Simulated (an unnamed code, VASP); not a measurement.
# One calculation of MnPt2, two programs

```
Pt Mn
1.0
     2.85840    0.00000    0.00000
    -1.42920    2.47545    0.00000
     0.00000    0.00000    6.53250
Pt Mn
2 1
Cartesian
  1.4292 0.8252 2.0656
  0.0000 1.6503 4.4669
  0.0000 0.0000 0.0000
```

Alike in both runs: task single point; functional PBE; k mesh 9 × 9 × 4; occupations fermi-dirac, width 0.05 eV; collinear spin; fixed moment 4 μB.

|  | VASP | unnamed code |
| --- | --- | --- |
| version | VASP 6.6.1 | unnamed code |
| potentials or method | VASP PAW PBE potentials, release 64 (Pt_sv_GW, Mn_sv) | unnamed-code PAW |
| plane-wave cutoff (eV) | 680 | 420 |
| valence electrons in the cell | 51 | 51 |

```csv
,VASP,unnamed code,unnamed code less VASP
pressure (GPa),-3.0,-2.5,+0.58
"traceless stress, the component that is largest in VASP (GPa)",2.24,2.35,+0.115
rms of the force components (eV/Å),0.017,0.025,+0.0080
net moment per atom (μB),1.33,1.33,0.000
size of the moment on the site where the two differ most (μB),3.41,3.55,+0.134
```

Site moments also hang on the region over which each program counts them. Atom by atom the forces differ by 0.008 eV/Å (rms over components). With one functional, cell and mesh, what is left measures potentials, basis and numerics.

Spin-orbit coupling is off throughout.

Time and hardware:

|  | VASP | unnamed code |
| --- | --- | --- |
| wall time | not given | 9.1 s |
| run on | 1 core | 2 threads |
| processor | AMD EPYC 7R13 (Zen 3) | Arm Neoverse V1 |
| launch command | `mpirun -np 1 vasp_std > vasp.out` | `dft run input.yaml --threads 2 --pin off --max-ram 5632MiB --backend cpu --events-out ev --progress --plain --runs-dir out` |

Each time is that of a single run on a shared host, so it is rough. A time includes anything else that the run computed. The unnamed code was a development build.
